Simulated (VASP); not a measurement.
# W3C4 in VASP: single point with PBE+D3(BJ)

Aim: the single point of W3C4 with PBE+D3(BJ).

Everything below comes from runs of VASP 6.6.1. Logs are shortened: lines on timing, memory, paths and dates and some standing lists are left out, and cuts for length are marked.

## Step 1: The cell of the first run

The cell holds a slab with vacuum, 7 atoms: a = 2.902 Å, b = 2.902 Å, c = 29.180 Å, α = 90.00°, β = 90.00°, γ = 120.00°.

## Step 2: Single point, PBE+D3(BJ)

Contents of INCAR:

```
ALGO = Normal
DIPOL = 0.5 0.5 0.343
EDIFF = 1E-6
ENCUT = 520
GGA = PE
GGA_COMPAT = F
IDIPOL = 3
ISIF = 2
ISMEAR = 1
IVDW = 12
LASPH = T
LCHARG = F
LDIPOL = T
LREAL = F
LWAVE = F
NBANDS = 38
NELM = 120
NELMDL = -8
PREC = Accurate
SIGMA = 0.1
```

Contents of KPOINTS:

```
k-points
0
Gamma
  15 15 1
```

Contents of POSCAR:

```
W3C4
1.0
    1.4511908809      2.5135363372      0.0000000000
   -2.9023817618      0.0000000000      0.0000000000
    0.0000000000      0.0000000000     29.1800269792
C W
4 3
Direct
    0.6666666667      0.3333333333      0.2056200978
    0.6666666667      0.3333333333      0.2951988354
    0.6666666667      0.3333333333      0.3903330158
    0.6666666667      0.3333333333      0.4825605863
    0.0000000000      0.0000000000      0.2434597351
    0.0000000000      0.0000000000      0.3428163649
    0.0000000000      0.0000000000      0.4411832210
```

Potentials or basis: VASP PAW PBE potentials, release 64 (C, W_sv).

Launch:

```bash
$ cat potpaw_PBE.64/C/POTCAR potpaw_PBE.64/W_sv/POTCAR > POTCAR
$ mpirun -np 1 vasp_std > vasp.out
```

OUTCAR:

```text
EDIFF = 1E-6
   ENCUT = 520
   GGA = PE
   ISIF = 2
   ISMEAR = 1
   IVDW = 12
   LASPH = T
   LREAL = F
   NELM = 120
   NELMDL = -8
   PREC = Accurate
 IVDW          = 12

 ion  position               nearest neighbor table
   1  0.667  0.333  0.206-   5 2.01   5 2.01   5 2.01
   2  0.667  0.333  0.295-   6 2.18   6 2.18   6 2.18   5 2.26   5 2.26   5 2.26
   3  0.667  0.333  0.390-   6 2.17   6 2.17   6 2.17   7 2.24   7 2.24   7 2.24
   4  0.667  0.333  0.483-   7 2.07   7 2.07   7 2.07
   5  0.000  0.000  0.243-   1 2.01   1 2.01   1 2.01   2 2.26   2 2.26   2 2.26   6 2.90
   6  0.000  0.000  0.343-   3 2.17   3 2.17   3 2.17   2 2.18   2 2.18   2 2.18   7 2.87   5 2.90

   7  0.000  0.000  0.441-   4 2.07   4 2.07   4 2.07   3 2.24   3 2.24   3 2.24   6 2.87

  LATTYP: Found a hexagonal cell.
 ALAT       =     2.9023817618
 C/A-ratio  =    10.0538210939

  Lattice vectors:

 A1 = (   1.4511908809,   2.5135363372,   0.0000000000)
 A2 = (  -2.9023817618,   0.0000000000,   0.0000000000)
 A3 = (   0.0000000000,   0.0000000000,  29.1800269792)

Analysis of symmetry for initial positions (statically):
=====================================================================
 Subroutine PRICEL returns:
 Original cell was already a primitive cell.

 Routine SETGRP: Setting up the symmetry group for a
 hexagonal supercell.

 Subroutine GETGRP returns: Found  6 space group operations
 (whereof  6 operations were pure point group operations)
 out of a pool of 24 trial point group operations.

The static configuration has the point symmetry C_3v.

Analysis of symmetry for dynamics (positions and initial velocities):
=====================================================================
 Subroutine PRICEL returns:
 Original cell was already a primitive cell.

 Routine SETGRP: Setting up the symmetry group for a
 hexagonal supercell.

 Subroutine GETGRP returns: Found  6 space group operations
 (whereof  6 operations were pure point group operations)
 out of a pool of 24 trial point group operations.

The dynamic configuration has the point symmetry C_3v.

 Subroutine INISYM returns: Found  6 space group operations
 (whereof  6 operations are pure point group operations),
 and found     1 'primitive' translations

----------------------------------------------------------------------------------------

                                     Primitive cell

  volume of cell :     212.8754

  direct lattice vectors                    reciprocal lattice vectors
     1.451190881  2.513536337  0.000000000     0.000000000  0.397845850  0.000000000
    -2.902381762  0.000000000  0.000000000    -0.344544613  0.198922925  0.000000000
     0.000000000  0.000000000 29.180026979     0.000000000  0.000000000  0.034270016

  length of vectors
     2.902381762  2.902381762 29.180026979     0.397845850  0.397845850  0.034270016

  position of ions in fractional coordinates (direct lattice)
     0.666666667  0.333333333  0.205620098
     0.666666667  0.333333333  0.295198835
     0.666666667  0.333333333  0.390333016
     0.666666667  0.333333333  0.482560586
     0.000000000  0.000000000  0.243459735
     0.000000000  0.000000000  0.342816365
     0.000000000  0.000000000  0.441183221

  ion indices of the primitive-cell ions
   primitive index   ion index
                 1           1
                 2           2
                 3           3
                 4           4
                 5           5
                 6           6
                 7           7

----------------------------------------------------------------------------------------

 KPOINTS: k-points

Automatic generation of k-mesh.
 Grid dimensions read from file:
 generate k-points for:   15   15    1

 Generating k-lattice:

  Cartesian coordinates                     Fractional coordinates (reciprocal lattice)
     0.000000000  0.026523057  0.000000000     0.066666667  0.000000000  0.000000000
    -0.022969641  0.013261528  0.000000000     0.000000000  0.066666667  0.000000000
     0.000000000  0.000000000  0.034270016     0.000000000  0.000000000  1.000000000

  Length of vectors
     0.026523057  0.026523057  0.034270016

  Shift w.r.t. Gamma in fractional coordinates (k-lattice)
     0.000000000  0.000000000  0.000000000

 Subroutine IBZKPT returns following result:
 ===========================================

 Found     27 irreducible k-points:

 Following reciprocal coordinates:
            Coordinates               Weight
  0.000000  0.000000  0.000000      1.000000
  0.066667  0.000000  0.000000      6.000000
  0.133333  0.000000  0.000000      6.000000
  0.200000  0.000000  0.000000      6.000000
  0.266667  0.000000  0.000000      6.000000
  0.333333  0.000000  0.000000      6.000000
[... 16 lines left out ...]
  0.333333  0.200000  0.000000     12.000000
  0.400000  0.200000  0.000000      6.000000
 [... further k-points ...]
   k-points           NKPTS =     27   k-points in BZ     NKDIM =     27   number of bands    NBANDS=     38
   number of dos      NEDOS =    301   number of ions     NIONS =      7
   total plane-waves  NPLWV = 129024
   dimension x,y,z NGX =    24 NGY =   24 NGZ =  224
   dimension x,y,z NGXF=    48 NGYF=   48 NGZF=  448
   ions per type =               4   3
   NGX,Y,Z   is equivalent  to a cutoff of  13.75, 13.75, 12.76 a.u.
   NGXF,Y,Z  is equivalent  to a cutoff of  27.49, 27.49, 25.52 a.u.
 SYSTEM =  unknown system
   PREC   = accura    normal or accurate (medium, high low for compatibility)
   ISTART =      0    job   : 0-new  1-cont  2-samecut
   ICHARG =      2    charge: 1-file 2-atom 10-const
   ISPIN  =      1    spin polarized calculation?
   LNONCOLLINEAR =      F non collinear calculations
   LSORBIT =      F    spin-orbit coupling
   LASPH  =      T    aspherical Exc in radial PAW
   ENCUT  =  520.0 eV  38.22 Ry    6.18 a.u.   5.40  5.40 54.26*2*pi/ulx,y,z
   NELM   =    120;   NELMIN=  2; NELMDL= -8     # of ELM steps
   EDIFF  = 0.1E-05   stopping-criterion for ELM
   LREAL  =      F    real-space projection
   EDIFFG = 0.1E-04   stopping-criterion for IOM
   NSW    =      0    number of steps for IOM
   IBRION =     -1    ionic relax: 0-MD 1-quasi-New 2-CG
   NFREE  =      0    steps in history (QN), initial steepest desc. (CG)
   ISIF   =      2    stress and relaxation
   ISYM   =      2    0-nonsym 1-usesym 2-fastsym
   POTIM  = 0.5000    time-step for ionic-motion
   TEBEG  =    0.0;   TEEND  =   0.0 temperature during run
   PSTRESS=    0.0 pullay stress
   NELECT =      58.0000    total number of electrons
   NUPDOWN=      -1.0000    fix difference up-down
   EMIN   =  10.00;   EMAX   =-10.00  energy-range for DOS
   EFERMI =   0.00;   METHOD = LEGACY
   ISMEAR =     1;   SIGMA  =   0.10  broadening in eV -4-tet -1-fermi 0-gaus
   EFERMI_NEDOS =   21; number of points for ismear=-14 and -15
   IALGO  =     38    algorithm
   IMIX   =      4    mixing-type and parameters
     AMIX     =   0.40;   BMIX     =  1.00
     AMIX_MAG =   1.60;   BMIX_MAG =  1.00
  volume/ion in A,a.u.               =      30.41       205.22
  Fermi-wavevector in a.u.,A,eV,Ry     =   1.061310  2.005586 15.325323  1.126379
  Thomas-Fermi vector in A             =   2.196722
   LORBIT       =      0    0 simple, 1 ext, 2 COOP (PROOUT), +10 PAW based schemes
   GGA     = PE    functional components
   LHFCALC =     F    Hartree Fock is set to
   AEXX    =    0.0000 exact exchange contribution
   IVDW    =    12    specifies the selected vdW correction
   LEPSILON=     F    determine dielectric tensor
   LRPA    =     F    only Hartree local field effects (RPA)
 non-spin polarized calculation
 Methfessel and Paxton  Order N= 1 SIGMA  =   0.10
  energy-cutoff  :      520.00
  volume of cell :      212.88
 maximum number of plane-waves:      5833
 NGX is ok and might be reduce to    24
   NGX = 11   NGY = 11   NGZ =109

 dipolmoment           0.000000      0.000000      0.009684 electrons x Angstroem

 number of electron      57.9999999 magnetization

 dipolmoment           0.000000      0.000000     -0.001768 electrons x Angstroem

 Free energy of the ion-electron system (eV)
  ---------------------------------------------------
  ext. energy  EPLUGINS =         0.00000000
  ---------------------------------------------------
  free energy    TOTEN  =       -71.00402545 eV

  energy without entropy =      -71.00137191  energy(sigma->0) =      -71.00314094

 E-fermi :  -0.8376     XC(G=0):  -5.0232

 val. band max:       -0.8480887104   @ k =   0.4667   0.0000   0.0000
 cond. band min:      -0.8150691037   @ k =   0.4667   0.0667   0.0000
 fundamental gap:      0.0330196067
 Fermi energy:        -0.8375649695

 k-point     1 :       0.0000    0.0000    0.0000
  band No.  band energies     occupation
      1     -74.6222      2.00000
      2     -74.6035      2.00000
      3     -74.5925      2.00000
      4     -39.1852      2.00000
      5     -38.9236      2.00000
      6     -38.7225      2.00000
[... 30 lines left out ...]
     37       4.1450      0.00000
     38       5.0350      0.00000

 k-point     2 :       0.0667    0.0000    0.0000
  band No.  band energies     occupation
      1     -74.6196      2.00000
      2     -74.6008      2.00000
      3     -74.5899      2.00000
      4     -39.1780      2.00000
      5     -38.9173      2.00000
      6     -38.7175      2.00000
[... 30 lines left out ...]
     37       4.3716      0.00000
     38       4.8756      0.00000

 k-point     3 :       0.1333    0.0000    0.0000
  band No.  band energies     occupation
      1     -74.6123      2.00000
      2     -74.5933      2.00000
      3     -74.5826      2.00000
      4     -39.1578      2.00000
      5     -38.8997      2.00000
      6     -38.7344      2.00000
[... 30 lines left out ...]
     37       4.4817      0.00000
     38       4.8432      0.00000

 k-point     4 :       0.2000    0.0000    0.0000
  band No.  band energies     occupation
      1     -74.6014      2.00000
      2     -74.5822      2.00000
      3     -74.5717      2.00000
      4     -39.1278      2.00000
      5     -38.8970      2.00000
      6     -38.8699      2.00000
[... 30 lines left out ...]
     37       4.5034      0.00000
     38       4.6157      0.00000
[... 703 lines left out ...]
      4     -39.2820      2.00000
      5     -39.2173      2.00000
      6     -39.1382      2.00000
[... 30 lines left out ...]
     37       4.3811      0.00000
     38       5.0473      0.00000

 k-point    23 :       0.3333    0.2000    0.0000
  band No.  band energies     occupation
      1     -74.5595      2.00000
      2     -74.5392      2.00000
      3     -74.5296      2.00000
      4     -39.3313      2.00000
      5     -39.2652      2.00000
      6     -39.1839      2.00000
[... 30 lines left out ...]
     37       4.6919      0.00000
     38       5.0683      0.00000

 k-point    24 :       0.4000    0.2000    0.0000
  band No.  band energies     occupation
      1     -74.5573      2.00000
      2     -74.5370      2.00000
      3     -74.5274      2.00000
      4     -39.3480      2.00000
      5     -39.2814      2.00000
      6     -39.1994      2.00000
[... 30 lines left out ...]
     37       5.0716      0.00000
     38       5.1352      0.00000

 [... further k-points ...]

------------------------ aborting loop because EDIFF is reached ----------------------------------------

 vacuum level on the upper side and lower side of the slab       (xc-potential included)        -0.167        -0.118

 Edisp (eV)   -2.34280

 E8    (eV) :    -1.0788

  FORCE on cell =-STRESS in cart. coord.  units (eV):
  Direction    XX          YY          ZZ          XY          YZ          ZX
  --------------------------------------------------------------------------------------
  -------------------------------------------------------------------------------------
  Total       6.46730     6.46730    -1.27089     0.00000     0.00000     0.00000
  in kB      48.67524    48.67524    -9.56518     0.00000     0.00000     0.00000
  external pressure =       29.26 kB  Pullay stress =        0.00 kB

 VOLUME and BASIS-vectors are now :
 -----------------------------------------------------------------------------
  energy-cutoff  :      520.00
  volume of cell :      212.88
      direct lattice vectors                 reciprocal lattice vectors
     1.451190881  2.513536337  0.000000000     0.000000000  0.397845850  0.000000000
    -2.902381762  0.000000000  0.000000000    -0.344544613  0.198922925  0.000000000
     0.000000000  0.000000000 29.180026979     0.000000000  0.000000000  0.034270016

 POSITION                                       TOTAL-FORCE (eV/Angst)
 -----------------------------------------------------------------------------------
      0.00000      1.67569      6.00000        -0.000000     -0.000000     -0.066370
      0.00000      1.67569      8.61391         0.000000      0.000000      0.010896
      0.00000      1.67569     11.38993         0.000000     -0.000000     -0.079286
      0.00000      1.67569     14.08113         0.000000     -0.000000     -1.990019
      0.00000      0.00000      7.10416        -0.000000      0.000000      0.010635
      0.00000      0.00000     10.00339        -0.000000     -0.000000     -0.250033
      0.00000      0.00000     12.87374        -0.000000     -0.000000      2.364177
 -----------------------------------------------------------------------------------
    total drift:                               -0.000000     -0.000000      0.000198

  FREE ENERGIE OF THE ION-ELECTRON SYSTEM (eV)
  ---------------------------------------------------
  free  energy   TOTEN  =       -73.3468295857 eV

  energy  without entropy=      -73.3441760496  energy(sigma->0) =      -73.34594507

 vacuum level on the upper side and lower side of the slab         5.247         5.293
```

Wall time 15 min (1 thread of Intel Xeon 8259CL, shared host); peak memory 0.46 GiB.

What came out:

- Free energy: -73.3468 eV
- Largest force: 2.364 eV/Å
- Band gap on the k mesh: zero (bands 29 and 30 overlap by 0.84 eV)
- Dispersion energy per atom: -0.335 eV

Forces on the atoms (eV/Å):
```
C    0.000  0.000 -0.066
C    0.000  0.000  0.011
C    0.000  0.000 -0.079
C    0.000  0.000 -1.990
W    0.000  0.000  0.011
W    0.000  0.000 -0.250
W    0.000  0.000  2.364
```

Caveat: spin-orbit coupling is left out, which moves the levels of the heavy elements.
